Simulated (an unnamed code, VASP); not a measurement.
# As: VASP beside the unnamed code

The input POSCAR:

```
As
1.0
    3.6106503776      0.0000000000      0.0000000000
   -1.8053251888      3.1269149512      0.0000000000
    0.0000000000      0.0000000000     26.4156438000
As
2
Direct
    0.3333333333      0.6666666667      0.3207888086
    0.6666666667      0.3333333333      0.3722786040
```

The input INCAR.step1:

```
SYSTEM = As
  ALGO = Normal
  DIPOL = 0.5 0.5 0.347
  EDIFF = 1E-5
  ENCUT = 520
  GGA = PE
  IDIPOL = 3
  ISIF = 2
  ISMEAR = 0
  LASPH = .True.
  LCHARG = .False.
  LDIPOL = .True.
  LREAL = .False.
  LWAVE = .True.
  NBANDS = 12
  NELM = 100
  PREC = Accurate
  SIGMA = 0.01
```

The input INCAR.step2:

```
SYSTEM = As
  ALGO = Normal
  DIPOL = 0.5 0.5 0.347
  EDIFF = 1E-7
  ENCUT = 520
  GGA = PE
  HFSCREEN = 0.2079
  IDIPOL = 3
  ISIF = 2
  ISMEAR = 0
  ISTART = 1
  LASPH = .True.
  LCHARG = .False.
  LDIPOL = .True.
  LHFCALC = .True.
  LREAL = .False.
  LWAVE = .False.
  NBANDS = 12
  NELM = 100
  PREC = Accurate
  PRECFOCK = Normal
  SIGMA = 0.01
```

KPOINTS

```
k-points
0
Gamma
  6 6 1
  0 0 0
```

Input for the unnamed code:

```yaml
crystal:
  lattice:
    - [3.6106503776, 0.0, 0.0]
    - [-1.8053251888, 3.1269149512, 0.0]
    - [0.0, 0.0, 26.4156438]
  atoms:
    - { symbol: As, position: [0.3333333333, 0.6666666667, 0.3207888086] }
    - { symbol: As, position: [0.6666666667, 0.3333333333, 0.372278604] }
  periodic: [true, true, false]
kpoints:
  mp_grid: { grid: [6, 6, 1] }
  band_path:
    path:
      - [0.0, 0.0, 0.0]
      - [0.5, 0.0, 0.0]
      - [0.3333333333, 0.3333333333, 0.0]
      - [0.0, 0.309896, 0.0]
    npoints: 1
hamiltonian:
  xc: hse06
scf:
  occupations: { method: fixed }
  n_extra_bands: 4
output:
  forces: true
  stress: true
  eigenvalues: true
```

Change from the starting cell: hydrostatic strain +1.0%.

Alike in both runs: task single point; functional HSE06; k mesh 6 × 6 × 1; no spin polarisation.

|  | VASP | unnamed code |
| --- | --- | --- |
| version | VASP 6.6.1 | unnamed code |
| potentials or method | VASP PAW PBE potentials, release 64 (As) | plane waves, PAW |
| plane-wave cutoff (eV) | 520 | 420 |
| occupations | gaussian, width 0.01 eV | fixed |
| valence electrons in the cell | 10 | 30 |

```tsv
	VASP	unnamed code	unnamed code less VASP
gap on the k mesh at the Fermi level (eV)	2.40	2.39	-0.015
rms of the force components (eV/Å)	0.051	0.053	+0.0022
```

Atom by atom the forces differ by 0.002 eV/Å (rms over components). VASP's potentials hold 10 valence electrons a cell and the unnamed code's 30, so a difference there can come from the potentials and not from the codes. The unnamed code's warnings: stress exchange threshold loose, stress scf threshold loose.

How long it took:

- unnamed code: 44 s of wall time on 1 NVIDIA H100 GPU, with 2 threads of an AMD EPYC 7R13 (Zen 3).

Each time is that of a single run on a host shared with other jobs, which can slow it. A run may also have computed things that aren't shown. The unnamed code was a development build. These times show the scale of the cost.
